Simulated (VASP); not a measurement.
# Si (P1) in VASP: notebook

The runs below take Si through single point, with PBEsol, RPBE.

All numbers are computed with VASP 6.6.1; they aren't measurements. Logs are shortened: lines on timing, memory, paths and dates and some standing lists are left out, and cuts for length are marked.

### 1 The cell of the first run

The typed cell holds 54 atoms: a = 11.525 Å, b = 11.525 Å, c = 11.525 Å, α = 60.00°, β = 60.00°, γ = 60.00°.

### 2 Single point, PBEsol

File INCAR:

```
ALGO = Normal ; EDIFF = 1E-6
ENCUT = 500 ; GGA = PS
GGA_COMPAT = False ; ISIF = 2
ISMEAR = -1 ; ISYM = 0
LASPH = True ; LCHARG = True
LELF = True ; LREAL = Auto
LVHAR = True ; LWAVE = False
NBANDS = 141 ; NELM = 120
PREC = Accurate ; SIGMA = 0.05
```

File KPOINTS:

```
Automatic mesh
0
Gamma
  1 1 1
  0.25 0.25 0.25
```

File POSCAR:

```
Si
1.0
    0.0000000000      8.1491840000      8.1491840000
    8.1491840000      0.0000000000      8.1491840000
    8.1491840000      8.1491840000      0.0000000000
Si
54
Direct
    0.9835910000      0.0178480000      0.0110950000
    0.6701270000      0.0070250000      0.9844370000
    0.0053470000      0.6650640000      0.9932740000
    0.9912750000      0.9996010000      0.6740230000
    0.3440740000      0.3305260000      0.3315290000
    0.6748290000      0.6661350000      0.9920290000
    0.6755060000      0.9845830000      0.6710150000
    0.9911940000      0.6617980000      0.6796200000
    0.6651470000      0.6588000000      0.6841150000
    0.0919760000      0.0895070000      0.0706630000
    0.7371390000      0.0805660000      0.0928670000
    0.0828190000      0.7481640000      0.0826200000
    0.0798270000      0.0831750000      0.7557920000
    0.4219350000      0.4067850000      0.4245600000
    0.7618340000      0.7513730000      0.0728590000
    0.7493430000      0.0873600000      0.7525370000
    0.0721110000      0.7464090000      0.7534880000
    0.7506830000      0.7528510000      0.7540020000
    0.0066550000      0.9840270000      0.3390450000
    0.3368010000      0.3381720000      0.0021670000
    0.6808250000      0.0007720000      0.3310080000
    0.9987370000      0.6716360000      0.3394610000
    0.3206770000      0.3362070000      0.6700340000
    0.6572980000      0.6694940000      0.3276960000
    0.0893870000      0.0840840000      0.4186140000
    0.4106120000      0.4166150000      0.0838260000
    0.7527510000      0.0771660000      0.4192130000
    0.0975210000      0.7546340000      0.4115580000
    0.4240440000      0.4226360000      0.7446980000
    0.7590070000      0.7470600000      0.4174130000
    0.0088210000      0.3444240000      0.9990980000
    0.3368680000      0.0054400000      0.3332380000
    0.6682320000      0.3331950000      0.0078710000
    0.9929660000      0.3277980000      0.6802240000
    0.3397890000      0.6585840000      0.3241270000
    0.6674510000      0.3251590000      0.6676080000
    0.0845860000      0.4139690000      0.0788010000
    0.4271120000      0.0843550000      0.4138890000
    0.7499820000      0.4256750000      0.0874880000
    0.0759850000      0.4245300000      0.7509930000
    0.4087410000      0.7487710000      0.4174230000
    0.7503420000      0.4129320000      0.7444470000
    0.3356750000      0.9961490000      0.9784810000
    0.9994890000      0.3350230000      0.3290330000
    0.3409120000      0.6572040000      0.9971370000
    0.3268980000      0.0001500000      0.6738560000
    0.6670730000      0.3424300000      0.3315810000
    0.3324740000      0.6499730000      0.6731100000
    0.4150510000      0.0868880000      0.0830590000
    0.0886390000      0.4111070000      0.4126300000
    0.4259950000      0.7483300000      0.0730120000
    0.4203350000      0.0717470000      0.7538720000
    0.7455560000      0.4227050000      0.4148780000
    0.4072950000      0.7489640000      0.7497400000
```

Potentials or basis: VASP PAW PBE potentials, release 64 (Si).

Launch:

```
$ cat potpaw_PBE.64/Si/POTCAR > POTCAR
$ mpirun -np 1 vasp_std > vasp.out
```

OUTCAR:

```text
EDIFF = 1E-6
   ENCUT = 500
   GGA = PS
   ISIF = 2
   ISMEAR = -1
   ISYM = 0
   LASPH = True
   LREAL = Auto
   NELM = 120
   PREC = Accurate

 ion  position               nearest neighbor table
   1  0.984  0.018  0.011-  10 2.27  11 2.33  13 2.41  12 2.54
   2  0.670  0.007  0.984-  16 2.18  11 2.36  49 2.40  15 2.41
   3  0.005  0.665  0.993-  17 2.26  15 2.29  12 2.35  37 2.36
   4  0.991  1.000  0.674-  16 2.28  17 2.38  13 2.39  25 2.41
   5  0.344  0.331  0.332-  38 2.32  14 2.33  26 2.34  50 2.41
   6  0.675  0.666  0.992-  18 2.24  39 2.27  51 2.34  15 2.38
[... 46 lines left out ...]
  53  0.746  0.423  0.415-  47 2.28  24 2.32  36 2.38  44 2.39
  54  0.407  0.749  0.750-  45 2.33  48 2.36  46 2.37   9 2.44

IMPORTANT INFORMATION: All symmetrisations will be switched off!
NOSYMM: (Re-)initialisation of all symmetry stuff for point group C_1.

----------------------------------------------------------------------------------------

                                     Primitive cell

  volume of cell :    1082.3616

  direct lattice vectors                    reciprocal lattice vectors
     0.000000000  8.149184000  8.149184000    -0.061355836  0.061355836  0.061355836
     8.149184000  0.000000000  8.149184000     0.061355836 -0.061355836  0.061355836
     8.149184000  8.149184000  0.000000000     0.061355836  0.061355836 -0.061355836

  length of vectors
    11.524686535 11.524686535 11.524686535     0.106271426  0.106271426  0.106271426

  position of ions in fractional coordinates (direct lattice)
     0.983591000  0.017848000  0.011095000
     0.670127000  0.007025000  0.984437000
     0.005347000  0.665064000  0.993274000
     0.991275000  0.999601000  0.674023000
     0.344074000  0.330526000  0.331529000
     0.674829000  0.666135000  0.992029000
[... 46 lines left out ...]
     0.745556000  0.422705000  0.414878000
     0.407295000  0.748964000  0.749740000

  ion indices of the primitive-cell ions
   primitive index   ion index
                 1           1
                 2           2
                 3           3
                 4           4
                 5           5
                 6           6
[... 46 lines left out ...]
                53          53
                54          54

----------------------------------------------------------------------------------------

 KPOINTS: Automatic mesh

Automatic generation of k-mesh.
 Grid dimensions read from file:
 generate k-points for:    1    1    1

 Generating k-lattice:

  Cartesian coordinates                     Fractional coordinates (reciprocal lattice)
    -0.061355836  0.061355836  0.061355836     1.000000000  0.000000000  0.000000000
     0.061355836 -0.061355836  0.061355836     0.000000000  1.000000000  0.000000000
     0.061355836  0.061355836 -0.061355836     0.000000000  0.000000000  1.000000000

  Length of vectors
     0.106271426  0.106271426  0.106271426

  Shift w.r.t. Gamma in fractional coordinates (k-lattice)
     0.250000000  0.250000000  0.250000000

 Subroutine IBZKPT returns following result:
 ===========================================

 Found      4 irreducible k-points:

 Following reciprocal coordinates:
            Coordinates               Weight
  0.250000  0.250000  0.250000      2.000000
  0.250000  0.000000  0.000000      2.000000
  0.000000  0.000000 -0.250000      2.000000
  0.000000  0.250000  0.000000      2.000000
   k-points           NKPTS =      4   k-points in BZ     NKDIM =      4   number of bands    NBANDS=    141
   number of dos      NEDOS =    301   number of ions     NIONS =     54
   total plane-waves  NPLWV = 592704
   dimension x,y,z NGX =    84 NGY =   84 NGZ =   84
   dimension x,y,z NGXF=   168 NGYF=  168 NGZF=  168
   ions per type =              54
   NGX,Y,Z   is equivalent  to a cutoff of  12.12, 12.12, 12.12 a.u.
   NGXF,Y,Z  is equivalent  to a cutoff of  24.23, 24.23, 24.23 a.u.
 SYSTEM =  unknown system
   PREC   = accura    normal or accurate (medium, high low for compatibility)
   ISTART =      0    job   : 0-new  1-cont  2-samecut
   ICHARG =      2    charge: 1-file 2-atom 10-const
   ISPIN  =      1    spin polarized calculation?
   LNONCOLLINEAR =      F non collinear calculations
   LSORBIT =      F    spin-orbit coupling
   LASPH  =      T    aspherical Exc in radial PAW
   ENCUT  =  500.0 eV  36.75 Ry    6.06 a.u.  21.01 21.01 21.01*2*pi/ulx,y,z
   NELM   =    120;   NELMIN=  2; NELMDL= -5     # of ELM steps
   EDIFF  = 0.1E-05   stopping-criterion for ELM
   LREAL  =      T    real-space projection
   EDIFFG = 0.1E-04   stopping-criterion for IOM
   NSW    =      0    number of steps for IOM
   IBRION =     -1    ionic relax: 0-MD 1-quasi-New 2-CG
   NFREE  =      0    steps in history (QN), initial steepest desc. (CG)
   ISIF   =      2    stress and relaxation
   ISYM   =      0    0-nonsym 1-usesym 2-fastsym
   POTIM  = 0.5000    time-step for ionic-motion
   TEBEG  =    0.0;   TEEND  =   0.0 temperature during run
   PSTRESS=    0.0 pullay stress
   NELECT =     216.0000    total number of electrons
   NUPDOWN=      -1.0000    fix difference up-down
   EMIN   =  10.00;   EMAX   =-10.00  energy-range for DOS
   EFERMI =   0.00;   METHOD = LEGACY
   ISMEAR =    -1;   SIGMA  =   0.05  broadening in eV -4-tet -1-fermi 0-gaus
   EFERMI_NEDOS =   21; number of points for ismear=-14 and -15
   IALGO  =     38    algorithm
   IMIX   =      4    mixing-type and parameters
     AMIX     =   0.40;   BMIX     =  1.00
     AMIX_MAG =   1.60;   BMIX_MAG =  1.00
  volume/ion in A,a.u.               =      20.04       135.26
  Fermi-wavevector in a.u.,A,eV,Ry     =   0.956684  1.807871 12.452661  0.915245
  Thomas-Fermi vector in A             =   2.085635
   LORBIT       =      0    0 simple, 1 ext, 2 COOP (PROOUT), +10 PAW based schemes
   GGA     = PS    functional components
   LHFCALC =     F    Hartree Fock is set to
   AEXX    =    0.0000 exact exchange contribution
   IVDW    =     0    specifies the selected vdW correction
   LEPSILON=     F    determine dielectric tensor
   LRPA    =     F    only Hartree local field effects (RPA)
 non-spin polarized calculation
  energy-cutoff  :      500.00
  volume of cell :     1082.36
 maximum number of plane-waves:     27454
   NGX = 43   NGY = 43   NGZ = 43

 number of electron     216.0000000 magnetization

 Free energy of the ion-electron system (eV)
  ---------------------------------------------------
  ext. energy  EPLUGINS =         0.00000000
  ---------------------------------------------------
  free energy    TOTEN  =      -297.73203582 eV

  energy without entropy =     -297.72633485  energy(sigma->0) =     -297.72918534

 E-fermi :   6.1358     XC(G=0):  -9.5291

 val. band max:        5.8817179922   @ k =   0.2500   0.0000   0.0000
 cond. band min:       6.4238169643   @ k =   0.2500   0.0000   0.0000
 fundamental gap:      0.5420989721
 Fermi energy:         6.1357745623

 k-point     1 :       0.2500    0.2500    0.2500
  band No.  band energies     occupation
      1      -6.1828      2.00000
      2      -5.4713      2.00000
      3      -5.1281      2.00000
      4      -5.0704      2.00000
      5      -4.9591      2.00000
      6      -4.8013      2.00000
[... 112 lines left out ...]
    119       7.3432      0.00000
    120       7.4317      0.00000

 k-point     2 :       0.2500    0.0000    0.0000
  band No.  band energies     occupation
      1      -6.1781      2.00000
      2      -5.4928      2.00000
      3      -5.1470      2.00000
      4      -5.0695      2.00000
      5      -4.9312      2.00000
      6      -4.8399      2.00000
[... 112 lines left out ...]
    119       7.3678      0.00000
    120       7.4425      0.00000

 k-point     3 :       0.0000    0.0000   -0.2500
  band No.  band energies     occupation
      1      -6.1832      2.00000
      2      -5.4559      2.00000
      3      -5.1593      2.00000
      4      -5.0812      2.00000
      5      -4.9610      2.00000
      6      -4.7851      2.00000
[... 112 lines left out ...]
    119       7.3579      0.00000
    120       7.3796      0.00000

 k-point     4 :       0.0000    0.2500    0.0000
  band No.  band energies     occupation
      1      -6.1772      2.00000
      2      -5.5074      2.00000
      3      -5.1310      2.00000
      4      -5.0038      2.00000
      5      -4.9921      2.00000
      6      -4.8024      2.00000
[... 112 lines left out ...]
    119       7.3633      0.00000
    120       7.4027      0.00000
 [bands above 120 left out]

------------------------ aborting loop because EDIFF is reached ----------------------------------------

  FORCE on cell =-STRESS in cart. coord.  units (eV):
  Direction    XX          YY          ZZ          XY          YZ          ZX
  --------------------------------------------------------------------------------------
  -------------------------------------------------------------------------------------
  Total       14.5032630     16.0410670     13.5426446     -2.0457592     -1.8491176      3.3742781
  in kB       21.4686106     23.7449614     20.0466448     -3.0282570     -2.7371761      4.9948114
  external PRESSURE =      21.7534056 kB  Pullay stress =       0.0000000 kB

 VOLUME and BASIS-vectors are now :
 -----------------------------------------------------------------------------
  energy-cutoff  :      500.00
  volume of cell :     1082.36
      direct lattice vectors                 reciprocal lattice vectors
     0.000000000  8.149184000  8.149184000    -0.061355836  0.061355836  0.061355836
     8.149184000  0.000000000  8.149184000     0.061355836 -0.061355836  0.061355836
     8.149184000  8.149184000  0.000000000     0.061355836  0.061355836 -0.061355836

 POSITION                                       TOTAL-FORCE (eV/Angst)
 -----------------------------------------------------------------------------------
      0.23586      8.10588      8.16091        -2.016736      0.006555     -0.604947
      8.07961     13.48335      5.51824         1.429820      1.454662     -1.821869
     13.51410      8.13795      5.46330         0.491370      0.837977     -0.299031
     13.63867     13.57082     16.22401        -0.665465      0.542480      1.079766
      5.39521      5.50561      5.49744         0.296913     -0.585789     -0.580851
     13.51268     13.58353     10.92776         1.415100      0.406443      0.083457
[... 46 lines left out ...]
      6.82562      9.45659      9.52037        -0.026259      0.737813      0.249140
     12.21321      9.42889      9.42257        -0.321479      0.603427      0.405246
 -----------------------------------------------------------------------------------
    total drift:                                0.005159      0.001389     -0.004316

  FREE ENERGIE OF THE ION-ELECTRON SYSTEM (eV)
  ---------------------------------------------------
  free  energy   TOTEN  =      -297.7320358238 eV

  energy  without entropy=     -297.7263348511  energy(sigma->0) =     -297.72918534
```

Wall time 31 min (1 thread of Oxide Virtual Turin-like, shared host); peak memory 1.2 GiB.

Results:

* Free energy: -297.7320 eV
* Pressure: 2.2 GPa
* Largest force: 3.815 eV/Å
* Band gap on the k mesh: 0.54 eV

Forces on the atoms (eV/Å):
```
Si  -2.017  0.007 -0.605
Si   1.430  1.455 -1.822
Si   0.491  0.838 -0.299
Si  -0.665  0.542  1.080
Si   0.297 -0.586 -0.581
Si   1.415  0.406  0.083
Si   1.656 -1.467  1.330
Si  -0.929 -1.199  1.569
Si  -0.530 -1.607  0.533
Si   1.281  0.507 -0.623
Si  -0.135 -0.515  1.293
Si   0.899  0.248  0.717
Si   0.388  0.172 -0.801
Si   0.160 -0.809  0.266
Si   0.640 -0.603 -0.749
Si  -1.758 -0.998 -0.246
Si  -0.157  0.590  1.310
Si  -1.482  0.119 -1.257
Si   1.456 -1.470  2.519
Si  -1.355 -1.194 -0.993
Si  -0.240 -0.287 -2.012
Si  -1.502  0.579  0.380
Si  -0.280  1.538  0.492
Si   0.538  0.716  1.185
Si  -0.055 -0.584 -0.877
Si   0.276  1.857  1.134
Si   0.759  0.565  1.393
Si  -0.728  0.872 -2.598
Si  -1.201  0.983 -2.692
Si   0.781 -0.689 -1.390
Si  -1.766 -1.738 -2.441
Si  -0.453  0.318 -0.353
Si  -0.441 -0.816 -0.202
Si  -0.981 -0.720  1.194
Si   0.230  0.537  0.530
Si   0.348 -0.869  1.258
Si   1.799  1.884  1.975
Si   0.097  0.537 -0.519
Si  -1.335  0.235 -0.155
Si  -0.521  0.451 -0.999
Si   0.111 -0.040  0.158
Si   1.079  0.853 -0.635
Si   2.582  2.644 -0.947
Si   0.096  0.043 -0.199
Si   1.107 -0.869  0.110
Si  -0.965 -0.361  0.271
Si  -0.642  0.804 -1.024
Si   1.652 -2.238  1.730
Si  -0.981 -0.534 -0.198
Si   1.160  0.497  0.203
Si  -0.159 -0.133 -0.485
Si  -1.102 -1.813  2.336
Si  -0.026  0.738  0.249
Si  -0.321  0.603  0.405
```

Caveat: the PAW data sets were made with another functional, which shifts forces and pressure a little; a shifted mesh leaves out Γ, where band edges can lie.

(Part 1 of 2 ends here.)
